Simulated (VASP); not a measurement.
# SiO (Imma) in VASP: single point with PBE

Aim: the single point of SiO with PBE.

All numbers are computed with VASP 6.6.1; they aren't measurements. Logs are shortened: lines on timing, memory, paths and dates and some standing lists are left out, and cuts for length are marked.

## 1. The cell of the first run

It takes space group Imma (No. 74, orthorhombic). The conventional cell has a = 4.052 Å, b = 5.349 Å, c = 6.400 Å, α = 90.00°, β = 90.00°, γ = 90.00°. Si (site symmetry mm2) has 2 O at 1.65 Å within 2.2 Å. O (site symmetry 2/m) has 2 Si at 1.65 Å within 2.2 Å.

The cell was generated, and may not be a known phase.

## 2. Single point, PBE

Input file INCAR:

```
PREC = Accurate
ENCUT = 520
EDIFF = 1E-6
ISMEAR = 0
SIGMA = 0.1
LREAL = False
LASPH = True
NELM = 100
ALGO = Normal
ISIF = 2
LWAVE = False
LCHARG = False
GGA = PE
NBANDS = 18
```

Input file KPOINTS:

```
Automatic mesh
0
Gamma
  14 14 14
```

Input file POSCAR:

```
SiO
1.0
   -2.0262312563      2.6744127267      3.1998242556
    2.0262312563     -2.6744127267      3.1998242556
    2.0262312563      2.6744127267     -3.1998242556
Si O
2 2
Direct
    0.0994316064      0.8494316064      0.2500000000
    0.9005683936      0.1505683936      0.7500000000
    0.0000000000      0.0000000000      0.0000000000
    0.5000000000      0.0000000000      0.5000000000
```

Potentials or basis: VASP PAW PBE potentials, release 64 (Si, O).

Command:

```bash
cat potpaw_PBE.64/Si/POTCAR potpaw_PBE.64/O/POTCAR > POTCAR
mpirun -np 1 vasp_std > vasp.out
```

OUTCAR:

```text
PREC = Accurate
   ENCUT = 520
   EDIFF = 1E-6
   ISMEAR = 0
   LREAL = False
   LASPH = True
   NELM = 100
   ISIF = 2
   GGA = PE

 ion  position               nearest neighbor table
   1  0.099  0.849  0.250-   3 1.65   4 1.65   2 2.39   2 2.39
   2  0.901  0.151  0.750-   3 1.65   4 1.65   1 2.39   1 2.39
   3  0.000  0.000  0.000-   1 1.65   2 1.65
   4  0.500  0.000  0.500-   1 1.65   2 1.65

  LATTYP: Found a body centered orthorhombic cell.
 ALAT       =     4.0524625126
 B/A-ratio  =     1.3198951099
 C/A-ratio  =     1.5791999288

  Lattice vectors:

 A1 = (  -2.0262312563,   2.6744127267,   3.1998242556)
 A2 = (   2.0262312563,  -2.6744127267,   3.1998242556)
 A3 = (   2.0262312563,   2.6744127267,  -3.1998242556)

Analysis of symmetry for initial positions (statically):
=====================================================================
 Subroutine PRICEL returns:
 Original cell was already a primitive cell.

 Routine SETGRP: Setting up the symmetry group for a
 body centered orthorhombic supercell.

 Subroutine GETGRP returns: Found  8 space group operations
 (whereof  4 operations were pure point group operations)
 out of a pool of  8 trial point group operations.

The static configuration has the point symmetry C_2h.
 The point group associated with its full space group is D_2h.

Analysis of symmetry for dynamics (positions and initial velocities):
=====================================================================
 Subroutine PRICEL returns:
 Original cell was already a primitive cell.

 Routine SETGRP: Setting up the symmetry group for a
 body centered orthorhombic supercell.

 Subroutine GETGRP returns: Found  8 space group operations
 (whereof  4 operations were pure point group operations)
 out of a pool of  8 trial point group operations.

The dynamic configuration has the point symmetry C_2h.
 The point group associated with its full space group is D_2h.

 Subroutine INISYM returns: Found  8 space group operations
 (whereof  4 operations are pure point group operations),
 and found     1 'primitive' translations

----------------------------------------------------------------------------------------

                                     Primitive cell

  volume of cell :      69.3591

  direct lattice vectors                    reciprocal lattice vectors
    -2.026231256  2.674412727  3.199824256     0.000000000  0.186956933  0.156258582
     2.026231256 -2.674412727  3.199824256     0.246763541  0.000000000  0.156258582
     2.026231256  2.674412727 -3.199824256     0.246763541  0.186956933  0.000000000

  length of vectors
     4.636482697  4.636482697  4.636482697     0.243658858  0.292077027  0.309588662

  position of ions in fractional coordinates (direct lattice)
     0.099431606  0.849431606  0.250000000
     0.900568394  0.150568394  0.750000000
     0.000000000  0.000000000  0.000000000
     0.500000000  0.000000000  0.500000000

  ion indices of the primitive-cell ions
   primitive index   ion index
                 1           1
                 2           2
                 3           3
                 4           4

----------------------------------------------------------------------------------------

 KPOINTS: Automatic mesh

Automatic generation of k-mesh.
 Grid dimensions read from file:
 generate k-points for:   14   14   14

 Generating k-lattice:

  Cartesian coordinates                     Fractional coordinates (reciprocal lattice)
     0.000000000  0.013354067  0.011161327     0.071428571  0.000000000  0.000000000
     0.017625967  0.000000000  0.011161327    -0.000000000  0.071428571  0.000000000
     0.017625967  0.013354067  0.000000000    -0.000000000  0.000000000  0.071428571

  Length of vectors
     0.017404204  0.020862645  0.022113476

  Shift w.r.t. Gamma in fractional coordinates (k-lattice)
     0.000000000  0.000000000  0.000000000

 Subroutine IBZKPT returns following result:
 ===========================================

 Found    428 irreducible k-points:

 Following reciprocal coordinates:
            Coordinates               Weight
  0.000000  0.000000  0.000000      1.000000
  0.071429  0.000000 -0.000000      4.000000
  0.142857  0.000000 -0.000000      4.000000
  0.214286  0.000000 -0.000000      4.000000
  0.285714  0.000000 -0.000000      4.000000
  0.357143  0.000000 -0.000000      4.000000
[... 16 lines left out ...]
  0.000000  0.142857 -0.000000      4.000000
  0.071429  0.142857 -0.000000      8.000000
 [... further k-points ...]
   k-points           NKPTS =    428   k-points in BZ     NKDIM =    428   number of bands    NBANDS=     18
   number of dos      NEDOS =    301   number of ions     NIONS =      4
   total plane-waves  NPLWV =  46656
   dimension x,y,z NGX =    36 NGY =   36 NGZ =   36
   dimension x,y,z NGXF=    72 NGYF=   72 NGZF=   72
   ions per type =               2   2
   NGX,Y,Z   is equivalent  to a cutoff of  12.91, 12.91, 12.91 a.u.
   NGXF,Y,Z  is equivalent  to a cutoff of  25.82, 25.82, 25.82 a.u.
 SYSTEM =  unknown system
   PREC   = accura    normal or accurate (medium, high low for compatibility)
   ISTART =      0    job   : 0-new  1-cont  2-samecut
   ICHARG =      2    charge: 1-file 2-atom 10-const
   ISPIN  =      1    spin polarized calculation?
   LNONCOLLINEAR =      F non collinear calculations
   LSORBIT =      F    spin-orbit coupling
   LASPH  =      T    aspherical Exc in radial PAW
   ENCUT  =  520.0 eV  38.22 Ry    6.18 a.u.   8.62  8.62  8.62*2*pi/ulx,y,z
   NELM   =    100;   NELMIN=  2; NELMDL= -5     # of ELM steps
   EDIFF  = 0.1E-05   stopping-criterion for ELM
   LREAL  =      F    real-space projection
   EDIFFG = 0.1E-04   stopping-criterion for IOM
   NSW    =      0    number of steps for IOM
   IBRION =     -1    ionic relax: 0-MD 1-quasi-New 2-CG
   NFREE  =      0    steps in history (QN), initial steepest desc. (CG)
   ISIF   =      2    stress and relaxation
   ISYM   =      2    0-nonsym 1-usesym 2-fastsym
   POTIM  = 0.5000    time-step for ionic-motion
   TEBEG  =    0.0;   TEEND  =   0.0 temperature during run
   PSTRESS=    0.0 pullay stress
   NELECT =      20.0000    total number of electrons
   NUPDOWN=      -1.0000    fix difference up-down
   EMIN   =  10.00;   EMAX   =-10.00  energy-range for DOS
   EFERMI =   0.00;   METHOD = LEGACY
   ISMEAR =     0;   SIGMA  =   0.10  broadening in eV -4-tet -1-fermi 0-gaus
   EFERMI_NEDOS =   21; number of points for ismear=-14 and -15
   IALGO  =     38    algorithm
   IMIX   =      4    mixing-type and parameters
     AMIX     =   0.40;   BMIX     =  1.00
     AMIX_MAG =   1.60;   BMIX_MAG =  1.00
  volume/ion in A,a.u.               =      17.34       117.01
  Fermi-wavevector in a.u.,A,eV,Ry     =   1.081559  2.043851 15.915692  1.169770
  Thomas-Fermi vector in A             =   2.217579
   LORBIT       =      0    0 simple, 1 ext, 2 COOP (PROOUT), +10 PAW based schemes
   GGA     = PE    functional components
   LHFCALC =     F    Hartree Fock is set to
   AEXX    =    0.0000 exact exchange contribution
   IVDW    =     0    specifies the selected vdW correction
   LEPSILON=     F    determine dielectric tensor
   LRPA    =     F    only Hartree local field effects (RPA)
 non-spin polarized calculation
 Gauss-broadening in eV      SIGMA  =   0.10
  energy-cutoff  :      520.00
  volume of cell :       69.36
 maximum number of plane-waves:      1894
   NGX = 17   NGY = 17   NGZ = 17

 number of electron      19.9999998 magnetization

 Free energy of the ion-electron system (eV)
  ---------------------------------------------------
  ext. energy  EPLUGINS =         0.00000000
  ---------------------------------------------------
  free energy    TOTEN  =       -28.07293804 eV

  energy without entropy =      -28.07257024  energy(sigma->0) =      -28.07275414

 E-fermi :   4.1636     XC(G=0):  -8.2507

 val. band max:        4.1635142319   @ k =   0.5000  -0.4286   0.4286
 cond. band min:       4.1778738697   @ k =   0.5000  -0.4286   0.4286
 fundamental gap:      0.0143596378
 Fermi energy:         4.1636423517

 k-point     1 :       0.0000    0.0000    0.0000
  band No.  band energies     occupation
      1     -17.6723      2.00000
      2     -16.4933      2.00000
      3      -7.2014      2.00000
      4      -4.8238      2.00000
      5      -3.8702      2.00000
      6      -1.6997      2.00000
[... 10 lines left out ...]
     17      12.6443      0.00000
     18      13.4069      0.00000

 k-point     2 :       0.0714    0.0000   -0.0000
  band No.  band energies     occupation
      1     -17.6587      2.00000
      2     -16.5094      2.00000
      3      -7.1920      2.00000
      4      -4.9588      2.00000
      5      -3.7108      2.00000
      6      -1.6735      2.00000
[... 10 lines left out ...]
     17      12.4650      0.00000
     18      13.5442      0.00000

 k-point     3 :       0.1429    0.0000   -0.0000
  band No.  band energies     occupation
      1     -17.6184      2.00000
      2     -16.5564      2.00000
      3      -7.1661      2.00000
      4      -5.2175      2.00000
      5      -3.3863      2.00000
      6      -1.6249      2.00000
[... 10 lines left out ...]
     17      12.0945      0.00000
     18      13.6438      0.00000

 k-point     4 :       0.2143    0.0000   -0.0000
  band No.  band energies     occupation
      1     -17.5532      2.00000
      2     -16.6315      2.00000
      3      -7.1303      2.00000
      4      -5.4699      2.00000
      5      -3.0461      2.00000
      6      -1.6521      2.00000
[... 375 lines left out ...]
      4      -4.9596      2.00000
      5      -3.7379      2.00000
      6      -1.7103      2.00000
[... 10 lines left out ...]
     17      12.4046      0.00000
     18      13.3976      0.00000

 k-point    23 :       0.0000    0.1429   -0.0000
  band No.  band energies     occupation
      1     -17.6487      2.00000
      2     -16.4992      2.00000
      3      -7.3335      2.00000
      4      -4.7698      2.00000
      5      -3.7991      2.00000
      6      -1.7585      2.00000
[... 10 lines left out ...]
     17      12.0495      0.00000
     18      13.5575      0.00000

 k-point    24 :       0.0714    0.1429   -0.0000
  band No.  band energies     occupation
      1     -17.6275      2.00000
      2     -16.5194      2.00000
      3      -7.4021      2.00000
      4      -4.8549      2.00000
      5      -3.6101      2.00000
      6      -1.6821      2.00000
[... 10 lines left out ...]
     17      11.9196      0.00000
     18      13.8424      0.00000

 [... further k-points ...]

------------------------ aborting loop because EDIFF is reached ----------------------------------------

  FORCE on cell =-STRESS in cart. coord.  units (eV):
  Direction    XX          YY          ZZ          XY          YZ          ZX
  --------------------------------------------------------------------------------------
  -------------------------------------------------------------------------------------
  Total       -0.0964973      0.0740353     -0.0061989      0.0000000      0.0000000      0.0000000
  in kB       -2.2290627      1.7101961     -0.1431922      0.0000000      0.0000000      0.0000000
  external PRESSURE =      -0.2206863 kB  Pullay stress =       0.0000000 kB

 VOLUME and BASIS-vectors are now :
 -----------------------------------------------------------------------------
  energy-cutoff  :      520.00
  volume of cell :       69.36
      direct lattice vectors                 reciprocal lattice vectors
    -2.026231256  2.674412727  3.199824256     0.000000000  0.186956933  0.156258582
     2.026231256 -2.674412727  3.199824256     0.246763541  0.000000000  0.156258582
     2.026231256  2.674412727 -3.199824256     0.246763541  0.186956933  0.000000000

 POSITION                                       TOTAL-FORCE (eV/Angst)
 -----------------------------------------------------------------------------------
      2.02623     -1.33721      2.23624        -0.000000     -0.000000     -0.028887
      0.00000      4.01162      0.96358         0.000000      0.000000      0.028887
      0.00000      0.00000      0.00000         0.000000     -0.000000     -0.000000
      0.00000      2.67441      0.00000         0.000000     -0.000000      0.000000
 -----------------------------------------------------------------------------------
    total drift:                                0.000000      0.000000     -0.000000

  FREE ENERGIE OF THE ION-ELECTRON SYSTEM (eV)
  ---------------------------------------------------
  free  energy   TOTEN  =       -28.0729380366 eV

  energy  without entropy=      -28.0725702424  energy(sigma->0) =      -28.07275414
```

Run time: 3.5 min. Hardware: 1 thread of Intel Xeon 6975P-C (Granite Rapids), shared host; peak memory 0.52 GiB.

Results:

* Free energy: -28.0729 eV
* Pressure: 0.0 GPa
* Largest force: 0.029 eV/Å
* Band gap on the k mesh: 0.01 eV

Forces in eV/Å, atoms in the order of the input:
```
Si   0.000  0.000 -0.029
Si   0.000  0.000  0.029
O    0.000  0.000  0.000
O    0.000  0.000  0.000
```

A k mesh can miss the band edges.
